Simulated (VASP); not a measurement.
A run of VASP 6.6.1 is set up as follows.

The input INCAR:

```
SYSTEM = TePb
PREC = Accurate
ENCUT = 500
EDIFF = 1E-6
ISMEAR = 0
SIGMA = 0.1
LREAL = .FALSE.
LASPH = .TRUE.
NELM = 120
ALGO = Normal
ISIF = 2
LWAVE = .FALSE.
LCHARG = .FALSE.
GGA = PE
IVDW = 12
NBANDS = 17
GGA_COMPAT = .FALSE.
```

File KPOINTS:

```
regular mesh
0
G
  6 6 6
  0 0 0
```

Contents of POSCAR:

```
TePb
1.0
    0.0000000000      3.2200000000      3.2200000000
    3.2200000000      0.0000000000      3.2200000000
    3.2200000000      3.2200000000      0.0000000000
Pb Te
1 1
Direct
    0.0000000000      0.0000000000      0.0000000000
    0.5000000000      0.5000000000      0.5000000000
```

Potentials or basis: VASP PAW PBE potentials, release 64 (Pb_d, Te).

Run with:

```bash
$ cat potpaw_PBE.64/Pb_d/POTCAR potpaw_PBE.64/Te/POTCAR > POTCAR
$ mpirun -np 1 vasp_std > vasp.out
```

Question: Estimate the dispersion energy per atom.

Answer: -0.407 eV.

Question: What does it give for the pressure?

Answer: 0.6 GPa.

Question: Estimate the band gap on the k mesh.

Answer: 0.71 eV.

Caveat: spin-orbit coupling is left out, which moves the levels of the heavy elements. A k mesh can miss the band edges.

The PBE+D3(BJ) single point behind this (2 atoms in its input) took 32 s of wall time on one MPI rank of Intel Xeon 8481C. The host was shared, so the time is rough.
